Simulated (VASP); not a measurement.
Set up this calculation in VASP 6.6.1, as the native input.

* Task: relaxation of cell and atoms
* Functional: LDA
* Potentials or basis: VASP PAW LDA potentials, release 64 (Sn_d, Se)
* Cutoff: 500 eV
* k mesh: 12 × 12 × 12
* Occupations: gaussian, width 0.01 eV
* Spin: no spin polarisation
* Target pressure: 15 GPa
* Dipole correction: no
* Further INCAR settings: ALGO = Normal; EDIFF = 1e-07; IBRION = 2; EDIFFG = -0.001; NSW = 80; ISIF = 3

The structure of SnSe lies in POSCAR:

```
SnSe
1.0
    0.0000000000      2.7831865459      2.7831865459
    2.7831865459      0.0000000000      2.7831865459
    2.7831865459      2.7831865459      0.0000000000
Sn Se
1 1
Direct
    0.0000000000      0.0000000000      0.0000000000
    0.5000000000      0.5000000000      0.5000000000
```

One way to write it, as run:

INCAR

```
SYSTEM = SnSe
PREC     = Accurate       ! precision mode
ENCUT    = 500            ! plane-wave cutoff, eV
EDIFF    = 1E-7           ! SCF threshold, eV
ISMEAR   = 0              ! smearing method
SIGMA    = 0.01           ! smearing width, eV
LREAL    = .FALSE.        ! projectors in reciprocal space
LASPH    = .TRUE.         ! aspherical terms in the spheres
NELM     = 120            ! most SCF steps
ALGO     = Normal         ! electronic algorithm
ISIF     = 3              ! what is computed and relaxed
LWAVE    = .FALSE.        ! write WAVECAR
LCHARG   = .FALSE.        ! write CHGCAR
IBRION   = 2              ! ionic algorithm
NSW      = 80             ! ionic steps
EDIFFG   = -0.001         ! ionic threshold
PSTRESS  = 150.0        
GGA_COMPAT= .FALSE.      
NELMIN   = 4
```

KPOINTS

```
regular mesh
0
G
  12 12 12
  0 0 0
```

Potentials or basis: VASP PAW LDA potentials, release 64 (Sn_d, Se).

Command:

```sh
$ cat potpaw_LDA.64/Sn_d/POTCAR potpaw_LDA.64/Se/POTCAR > POTCAR
$ mpirun -np 1 vasp_std > vasp.out
```

Results of the run:

```yaml
Relaxed_volume: 21.58 Å³/atom
Relaxed_cell: a = 3.937 Å, b = 3.937 Å, c = 3.937 Å, α = 60.00°, β = 60.00°, γ = 60.00°
Space_group_after_relaxing_to_0.1_Å: Fm-3m (No. 225)
Energy_change_on_relaxing_the_run_minimises_the_enthalpy: -1.6 meV/atom
Ionic_steps: 4
Pressure_after_relaxing: 15.0 GPa
Band_gap_on_the_k_mesh: 0.11 eV (least direct gap 0.39 eV)
```

Caveat: the cell is relaxed towards a set pressure, so the run minimises the enthalpy, not the energy; semilocal functionals underestimate gaps, and a narrow one can read as zero; spin-orbit coupling is left out, which moves the levels of the heavy elements.

It took 94 s on 1 thread of Intel(R) Xeon(R) Processor (Emerald Rapids) (shared host), peak memory 0.19 GiB.
